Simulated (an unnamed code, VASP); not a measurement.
# VO2: VASP beside the unnamed code

The input INCAR:

```
PREC = Accurate
ENCUT = 600
EDIFF = 1E-6
ISMEAR = -1
SIGMA = 0.1
LREAL = False
LASPH = True
NELM = 200
ALGO = Normal
ISIF = 2
LWAVE = False
LCHARG = False
ISPIN = 2
MAGMOM = 1.5 1.5 0 0 0 0
LORBIT = 11
LMAXMIX = 4
GGA = PS
NBANDS = 38
GGA_COMPAT = False
```

File KPOINTS:

```
regular mesh
0
Gamma
  6 6 9
```

Contents of POSCAR:

```
VO2
1.0
    4.4532055034      0.0000000000      0.0000000000
    0.0000000000      4.4532055034      0.0000000000
    0.0000000000      0.0000000000      2.8203634855
V O
2 4
Direct
    0.0000000000      0.0000000000      0.0000000000
    0.5000000000      0.5000000000      0.5000000000
    0.3050000000      0.3050000000      0.0000000000
    0.1950000000      0.8050000000      0.5000000000
    0.6950000000      0.6950000000      0.0000000000
    0.8050000000      0.1950000000      0.5000000000
```

Input for the unnamed code:

```yaml
crystal:
  lattice:
    - [4.45320550338676, 0.0, 0.0]
    - [0.0, 4.45320550338676, 0.0]
    - [0.0, 0.0, 2.8203634854782815]
  atoms:
    - { symbol: V, position: [0.0, 0.0, 0.0], spin: 1.5 }
    - { symbol: V, position: [0.5, 0.5, 0.5], spin: 1.5 }
    - { symbol: O, position: [0.305, 0.305, 0.0] }
    - { symbol: O, position: [0.195, 0.805, 0.5] }
    - { symbol: O, position: [0.695, 0.695, 0.0] }
    - { symbol: O, position: [0.805, 0.195, 0.5] }
basis:
  ecutwfc: 500.0
kpoints:
  mp_grid:
    grid: [6, 6, 9]
hamiltonian:
  xc: pbesol
magnetization:
  spin_polarized: true
scf:
  occupations:
    method: fermi_dirac
```

Alike in both runs: task single point; functional PBEsol; k mesh 6 × 6 × 9; collinear spin.

|  | VASP | unnamed code |
| --- | --- | --- |
| version | VASP 6.6.1 | unnamed code |
| potentials or method | VASP PAW PBE potentials, release 64 (V_sv, O), cutoff 600 eV | plane waves, PAW |
| occupations | fermi-dirac, width 0.1 eV | fermi-dirac |
| valence electrons in the cell | 50 | 50 |

VASP gave:

- net moment per atom (μB): 0.32
- size of the moment on the site where the two differ most (μB): 0.98

Problem. What did the unnamed code give for the same quantities?

Solution. net moment per atom (μB): 0.32; size of the moment on the site where the two differ most (μB): 0.76.

VASP's potentials were made for PBE, not for PBEsol. Site moments also hang on the region over which each program counts them.
